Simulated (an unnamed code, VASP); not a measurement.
## Two plane-wave programs on Al2O3

```
Al O
1.0
     1.50788    0.87057    5.88900
    -1.50788    0.87057    5.88900
     0.00000   -1.74115    5.88900
Al O
2 3
Direct
  0.80707 0.80707 0.80707
  0.30672 0.30672 0.30672
  0.97179 0.97179 0.97179
  0.41789 0.41789 0.41789
  0.19354 0.19354 0.19354
```

Alike in both runs: task single point; functional PBEsol; k mesh 9 × 9 × 9; occupations gaussian, width 0.05 eV; no spin polarisation.

|  | VASP | unnamed code |
| --- | --- | --- |
| version | VASP 6.6.1 | unnamed code |
| potentials or method | VASP PAW PBE potentials, release 64 (Al, O), cutoff 600 eV | scalar-relativistic, plane waves, PAW |
| valence electrons in the cell | 24 | 24 |

The unnamed code gave:

| Item | Value |
| --- | --- |
| gap on the k mesh at the Fermi level (eV) | 3.97 |
| least direct gap on the mesh (eV) | 3.97 |
| pressure (GPa) | -3.7 |
| traceless stress, the component that is largest in VASP (GPa) | -3.86 |
| rms of the force components (eV/Å) | 0.023 |

Estimate VASP's values.

gap on the k mesh at the Fermi level (eV): 3.98; least direct gap on the mesh (eV): 3.98; pressure (GPa): -3.8; traceless stress, the component that is largest in VASP (GPa): -4.01; rms of the force components (eV/Å): 0.022.

VASP's potentials were made for PBE, not for PBEsol, and the unnamed code warns of the same on its side. Atom by atom the forces differ by 0.001 eV/Å (rms over components).

Run times:

- unnamed code: 3.7 s of wall time on 1 thread of an Intel Xeon 6975P-C (Granite Rapids), started by `dft run input.yaml --threads 1 --pin off --max-ram 2048MiB --backend cpu --events-out ev --progress --plain --runs-dir out`.

Each run was timed once on a host shared with other jobs, which can slow it. A time includes anything else that the run computed. The unnamed code was a development build.
